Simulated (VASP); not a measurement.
**BeTe: single point with PBE**

BeTe:

```
CELL_PARAMETERS angstrom
0.07868 2.82245 2.82245
2.82245 0.07868 2.82245
2.82245 2.82245 0.07868
ATOMIC_POSITIONS crystal
Be 0.00168 0.00168 0.00168
Te 0.24832 0.24832 0.24832
```

This cell differs from its parent crystal: epitaxial 111 strain -3.0%.

```json
{
  "Program": "VASP 6.6.1",
  "Task": "single point",
  "Functional": "PBE",
  "Potentials or basis": "VASP PAW PBE potentials, release 64 (Be, Te)",
  "Cutoff": "520 eV",
  "k mesh": "4 × 4 × 4",
  "Occupations": "gaussian, width 0.01 eV",
  "Spin": "no spin polarisation"
}
```

```yaml
Pressure: 4.0 GPa
Band_gap_on_the_k_mesh: 1.69 eV (least direct gap 3.01 eV)
```

Forces in eV/Å, atoms in the order of the input:
```
Be   0.001  0.001  0.001
Te  -0.001 -0.001 -0.001
```

Stress tensor (GPa, compression positive):
```
 4.04 -1.58 -1.58
-1.58  4.04 -1.58
-1.58 -1.58  4.04
```

Levels at points of the mesh, in eV from the valence-band top:
```tsv
k point	band 1	band 2	band 3	band 4	band 5	band 6	band 7	band 8	band 9
(0.00, 0.00, 0.00)	-12.67	-0.38	0.00	0.00	3.01	3.58	3.58	4.12	8.26
(0.50, 0.00, 0.00)	-11.17	-5.90	-1.47	-1.31	2.91	4.29	4.48	7.60	10.58
(0.50, 0.50, 0.00)	-10.69	-5.45	-3.07	-2.74	1.69	2.53	9.68	9.77	11.68
(0.50, 0.50, 0.50)	-11.38	-5.94	-1.09	-1.09	3.39	4.61	4.61	7.87	10.81
```

Wall time 7.8 s on 1 thread of Intel(R) Xeon(R) Platinum 8559C (Emerald Rapids) (shared host), peak memory 0.16 GiB.

Caveat: the k points lie up to 0.49 Å⁻¹ apart; the cell differs from its parent crystal (epitaxial 111 strain -3.0%); spin-orbit coupling is left out, which moves the levels of the heavy elements. A k mesh can miss the band edges.
